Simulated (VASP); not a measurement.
# Al3N (Fm-3m) in VASP: single point with PBE

Aim: the single point of Al3N with PBE.

Everything below comes from runs of VASP 6.6.1. Logs are shortened: lines on timing, memory, paths and dates and some standing lists are left out, and cuts for length are marked.

## (1) The cell of the first run

Symmetry: Fm-3m, No. 225, cubic system. Conventional cell: a = 6.200 Å, b = 6.200 Å, c = 6.200 Å, α = 90.00°, β = 90.00°, γ = 90.00°. Al (site symmetry m-3m) has 8 Al at 2.68 Å and 6 N at 3.10 Å within 3.5 Å. Al (site symmetry -43m) has 10 Al at 2.68 to 3.10 Å and 4 N at 2.68 Å within 3.5 Å. Within 3.5 Å of N (site symmetry m-3m) lie 14 Al at 2.68 to 3.10 Å.

## (2) Single point, PBE, collinear spin, ferromagnetic start

The input, INCAR:

```
ALGO     = Normal         # electronic algorithm
EDIFF    = 1E-6           # SCF threshold, eV
ENCUT    = 600            # plane-wave cutoff, eV
GGA      = PE             # functional
GGA_COMPAT= False        
ISIF     = 2              # what is computed and relaxed
ISMEAR   = 0              # smearing method
ISPIN    = 2              # spin polarisation
LASPH    = True           # aspherical terms in the spheres
LCHARG   = False          # write CHGCAR
LORBIT   = 11             # projections on sites
LREAL    = False          # projectors in reciprocal space
LWAVE    = False          # write WAVECAR
MAGMOM   = 0 0 0 1        # initial moments
NBANDS   = 19             # bands
NELM     = 200            # most SCF steps
PREC     = Accurate       # precision mode
SIGMA    = 0.1            # smearing width, eV
```

The input, KPOINTS:

```
k-points
0
Gamma
  6 6 6
```

The input, POSCAR:

```
Al3N
1.0
    0.0000000000      3.1000280203      3.1000280203
    3.1000280203      0.0000000000      3.1000280203
    3.1000280203      3.1000280203      0.0000000000
Al N
3 1
Direct
    0.5000000000      0.5000000000      0.5000000000
    0.2500000000      0.2500000000      0.2500000000
    0.7500000000      0.7500000000      0.7500000000
    0.0000000000      0.0000000000      0.0000000000
```

Potentials or basis: VASP PAW PBE potentials, release 64 (Al, N).

Launch:

```bash
cat potpaw_PBE.64/Al/POTCAR potpaw_PBE.64/N/POTCAR > POTCAR
mpirun -np 1 vasp_std > vasp.out
```

OUTCAR:

```text
EDIFF = 1E-6
   ENCUT = 600
   GGA = PE
   ISIF = 2
   ISMEAR = 0
   ISPIN = 2
   LASPH = True
   LORBIT = 11
   LREAL = False
   NELM = 200
   PREC = Accurate

 ion  position               nearest neighbor table
   1  0.500  0.500  0.500-   2 2.68   2 2.68   2 2.68   2 2.68   3 2.68   3 2.68   3 2.68   3 2.68

   2  0.250  0.250  0.250-   1 2.68   1 2.68   1 2.68   1 2.68   3 3.10   3 3.10   3 3.10   3 3.10
                             3 3.10   3 3.10
   3  0.750  0.750  0.750-   1 2.68   1 2.68   1 2.68   1 2.68   2 3.10   2 3.10   2 3.10   2 3.10
                             2 3.10   2 3.10
   4  0.000  0.000  0.000-

  LATTYP: Found a face centered cubic cell.
 ALAT       =     6.2000560406

  Lattice vectors:

 A1 = (   0.0000000000,   3.1000280203,   3.1000280203)
 A2 = (   3.1000280203,   0.0000000000,   3.1000280203)
 A3 = (   3.1000280203,   3.1000280203,   0.0000000000)

Analysis of symmetry for initial positions (statically):
=====================================================================
 Subroutine PRICEL returns:
 Original cell was already a primitive cell.

 Routine SETGRP: Setting up the symmetry group for a
 face centered cubic supercell.

 Subroutine GETGRP returns: Found 48 space group operations
 (whereof 48 operations were pure point group operations)
 out of a pool of 48 trial point group operations.

The static configuration has the point symmetry O_h .

Analysis of symmetry for dynamics (positions and initial velocities):
=====================================================================
 Subroutine PRICEL returns:
 Original cell was already a primitive cell.

 Routine SETGRP: Setting up the symmetry group for a
 face centered cubic supercell.

 Subroutine GETGRP returns: Found 48 space group operations
 (whereof 48 operations were pure point group operations)
 out of a pool of 48 trial point group operations.

The dynamic configuration has the point symmetry O_h .

Analysis of structural, dynamic, and magnetic symmetry:
=====================================================================
 Subroutine PRICEL returns:
 Original cell was already a primitive cell.

 Routine SETGRP: Setting up the symmetry group for a
 face centered cubic supercell.

 Subroutine GETGRP returns: Found 48 space group operations
 (whereof 48 operations were pure point group operations)
[... 121 lines left out ...]
   LORBIT       =     11    0 simple, 1 ext, 2 COOP (PROOUT), +10 PAW based schemes
   GGA     = PE    functional components
   LHFCALC =     F    Hartree Fock is set to
   AEXX    =    0.0000 exact exchange contribution
   IVDW    =     0    specifies the selected vdW correction
   LEPSILON=     F    determine dielectric tensor
   LRPA    =     F    only Hartree local field effects (RPA)
 spin polarized calculation
 Gauss-broadening in eV      SIGMA  =   0.10
  energy-cutoff  :      600.00
  volume of cell :       59.58
 maximum number of plane-waves:      2012
   NGX = 17   NGY = 17   NGZ = 17

 number of electron      14.0000001 magnetization       0.4094441

 Free energy of the ion-electron system (eV)
  ---------------------------------------------------
  ext. energy  EPLUGINS =         0.00000000
  ---------------------------------------------------
  free energy    TOTEN  =       -15.87264404 eV

  energy without entropy =      -15.86029918  energy(sigma->0) =      -15.86647161

 E-fermi :   6.9436     XC(G=0): -10.3008

 val. band max:        6.8896266935   @ k =   0.5000   0.1667   0.0000
 cond. band min:       6.9831800770   @ k =   0.1667   0.0000   0.0000
 fundamental gap:      0.0935533835
 Fermi energy:         6.9435675078

 spin component 1

 k-point     1 :       0.0000    0.0000    0.0000
  band No.  band energies     occupation
      1      -7.3704      1.00000
      2      -0.7580      1.00000
      3       4.0394      1.00000
      4       4.0394      1.00000
      5       4.0394      1.00000
      6       7.0292      0.11300
[... 328 lines left out ...]
      5       3.7977      1.00000
      6       5.7181      1.00000
[... 11 lines left out ...]
     18      18.5061      0.00000
     19      19.3950      0.00000
 Fermi energy:         6.9435675078

 spin component 2

 k-point     1 :       0.0000    0.0000    0.0000
  band No.  band energies     occupation
      1      -6.9893      1.00000
      2      -0.5698      1.00000
      3       4.3931      1.00000
      4       4.3931      1.00000
      5       4.3931      1.00000
      6       7.0568      0.05470
[... 329 lines left out ...]
      6       5.8891      1.00000
[... 11 lines left out ...]
     18      18.5550      0.00000
     19      19.4220      0.00000

------------------------ aborting loop because EDIFF is reached ----------------------------------------

  FORCE on cell =-STRESS in cart. coord.  units (eV):
  Direction    XX          YY          ZZ          XY          YZ          ZX
  --------------------------------------------------------------------------------------
  -------------------------------------------------------------------------------------
  Total       -0.8838373     -0.8838373     -0.8838373      0.0000000      0.0000000      0.0000000
  in kB      -23.7659988    -23.7659988    -23.7659988      0.0000000      0.0000000      0.0000000
  external PRESSURE =     -23.7659988 kB  Pullay stress =       0.0000000 kB

 VOLUME and BASIS-vectors are now :
 -----------------------------------------------------------------------------
  energy-cutoff  :      600.00
  volume of cell :       59.58
      direct lattice vectors                 reciprocal lattice vectors
     0.000000000  3.100028020  3.100028020    -0.161288865  0.161288865  0.161288865
     3.100028020  0.000000000  3.100028020     0.161288865 -0.161288865  0.161288865
     3.100028020  3.100028020  0.000000000     0.161288865  0.161288865 -0.161288865

 POSITION                                       TOTAL-FORCE (eV/Angst)
 -----------------------------------------------------------------------------------
      3.10003      3.10003      3.10003         0.000000      0.000000     -0.000000
      1.55001      1.55001      1.55001        -0.000000     -0.000000     -0.000000
      4.65004      4.65004      4.65004         0.000000      0.000000      0.000000
      0.00000      0.00000      0.00000         0.000000      0.000000     -0.000000
 -----------------------------------------------------------------------------------
    total drift:                               -0.000000      0.000000      0.000000

  FREE ENERGIE OF THE ION-ELECTRON SYSTEM (eV)
  ---------------------------------------------------
  free  energy   TOTEN  =       -15.8726440441 eV

  energy  without entropy=      -15.8602991822  energy(sigma->0) =      -15.86647161

 total charge

# of ion       s       p       d       tot
------------------------------------------
    1        0.485   0.364   0.000   0.849
    2        0.456   0.272   0.000   0.729
    3        0.456   0.272   0.000   0.729
    4        1.351   2.027   0.000   3.379
--------------------------------------------------
tot          2.749   2.935   0.000   5.685

 magnetization (x)

# of ion       s       p       d       tot
------------------------------------------
    1        0.004   0.004   0.000   0.007
    2        0.012  -0.000   0.000   0.012
    3        0.012  -0.000   0.000   0.012
    4        0.008   0.252   0.000   0.261
--------------------------------------------------
tot          0.036   0.256   0.000   0.291
```

OSZICAR:

```text
N       E                     dE             d eps       ncg     rms          rms(c)
DAV:   1     0.176901983871E+02    0.17690E+02   -0.53779E+03  1216   0.666E+02
DAV:   2    -0.144976159888E+02   -0.32188E+02   -0.28967E+02  1588   0.106E+02
DAV:   3    -0.165661759785E+02   -0.20686E+01   -0.20200E+01  1473   0.245E+01
DAV:   4    -0.165820326042E+02   -0.15857E-01   -0.15837E-01  1484   0.231E+00
DAV:   5    -0.165822483595E+02   -0.21576E-03   -0.21575E-03  1481   0.306E-01    0.555E+00
DAV:   6    -0.165706303716E+02    0.11618E-01   -0.70450E+00  1581   0.124E+01    0.638E+00
DAV:   7    -0.158924214659E+02    0.67821E+00   -0.14109E+00  1460   0.597E+00    0.144E+00
DAV:   8    -0.158752958393E+02    0.17126E-01   -0.19922E-01  1293   0.239E+00    0.443E-01
DAV:   9    -0.158727381892E+02    0.25577E-02   -0.84302E-03  1487   0.431E-01    0.225E-01
DAV:  10    -0.158726994590E+02    0.38730E-04   -0.88623E-04  1402   0.180E-01    0.152E-01
DAV:  11    -0.158726560805E+02    0.43379E-04   -0.77783E-05  1387   0.536E-02    0.686E-02
DAV:  12    -0.158726431244E+02    0.12956E-04   -0.53032E-05  1511   0.359E-02    0.215E-02
DAV:  13    -0.158726440441E+02   -0.91968E-06   -0.71229E-06  1303   0.164E-02
   1 F= -.15872644E+02 E0= -.15866472E+02  d E =-.123449E-01  mag=     0.4097
```

stdout:

```text
POSCAR found type information on POSCAR AlN
 POSCAR found :  2 types and       4 ions
 scaLAPACK will be used
 LDA part: xc-table for (Slater+PW92), standard interpolation
 POSCAR, INCAR and KPOINTS ok, starting setup
 FFT: planning ... GRIDC
 FFT: planning ... GRID_SOFT
 FFT: planning ... GRID
 WAVECAR not read
 entering main loop
```

It took 65 s on 1 thread of Intel Xeon 8481C, shared host; peak memory 0.24 GiB.

Results:

```yaml
Free_energy: -15.8726 eV
Pressure: -2.4 GPa
Net_moment: 0.41 μB per cell
Site_moments: Al +0.01; N +0.26 μB
Valence_electrons_inside_the_program's_atomic_spheres: Al 0.85, 0.73 (each value once); N 3.38
```

Levels at points of the mesh, in eV from the Fermi level:
Spin up:
```tsv
k point	band 3	band 4	band 5	band 6	band 7	band 8	band 9	band 10	band 11	band 12
(0.00, 0.00, 0.00)	-2.90	-2.90	-2.90	0.09	0.09	0.09	1.39	1.39	1.39	1.63
(0.50, 0.00, 0.00)	-5.06	-3.30	-3.30	-1.03	-1.03	-0.94	1.22	3.18	3.18	5.07
(0.50, 0.50, 0.00)	-5.72	-4.69	-4.69	-2.94	0.62	1.04	1.04	3.57	6.43	6.43
```
Spin down:
| k point | band 4 | band 5 | band 6 | band 7 | band 8 | band 9 | band 10 | band 11 |
| --- | --- | --- | --- | --- | --- | --- | --- | --- |
| (0.00, 0.00, 0.00) | -2.55 | -2.55 | 0.11 | 0.11 | 0.11 | 1.46 | 1.46 | 1.46 |
| (0.50, 0.00, 0.00) | -2.99 | -2.99 | -1.00 | -1.00 | -0.72 | 1.49 | 3.34 | 3.34 |
| (0.50, 0.50, 0.00) | -4.51 | -4.51 | -2.91 | 1.08 | 1.36 | 1.36 | 3.65 | 6.47 |

Caveat: a moment this small can come from the mesh or the smearing.
